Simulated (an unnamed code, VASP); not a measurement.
One calculation of BN, two programs

```
B N
1.0
     0.00000    1.78994    1.78994
     1.78994    0.00000    1.78994
     1.78994    1.78994    0.00000
B N
1 1
Direct
  0.00000 0.00000 0.00000
  0.25000 0.25000 0.25000
```

Alike in both runs: functional LDA; k mesh 10 × 10 × 10; occupations gaussian, width 0.1 eV; no spin polarisation.

The unnamed code relaxed the structure, and its values are those at the end. VASP's run is a single point on that final structure, the one shown.

|  | VASP | unnamed code |
| --- | --- | --- |
| version | VASP 6.6.1 | unnamed code |
| potentials or method | VASP PAW LDA potentials, release 64 (B, N), cutoff 600 eV | scalar-relativistic, plane waves, PAW |
| valence electrons in the cell | 8 | 8 |

|  | VASP | unnamed code | unnamed code less VASP |
| --- | --- | --- | --- |
| gap on the k mesh at the Fermi level (eV) | 4.38 | 4.39 | +0.011 |
| least direct gap on the mesh (eV) | 8.82 | 8.83 | +0.006 |
| pressure (GPa) | 1.0 | 0.0 | -1.01 |

LDA's correlation is that of Perdew and Zunger in VASP and of Perdew and Wang (1992) in the unnamed code.

How long it took:

|  | unnamed code | VASP |
| --- | --- | --- |
| wall time | 0.56 s | not given |
| run on | 4 threads | 1 core |
| processor | AMD EPYC 9R45 (Zen 5) | Intel Xeon 8259CL |
| launch command | `dft run input.yaml --threads 4 --pin off --max-ram 10240MiB --backend cpu --events-out ev --progress --plain --runs-dir out` | `mpirun -np 1 vasp_std > vasp.out` |

Each run was timed once on a shared host, so it is rough. The unnamed code's time covers its whole relaxation, of 4 steps. The unnamed code was a development build. These times show the scale of the cost.
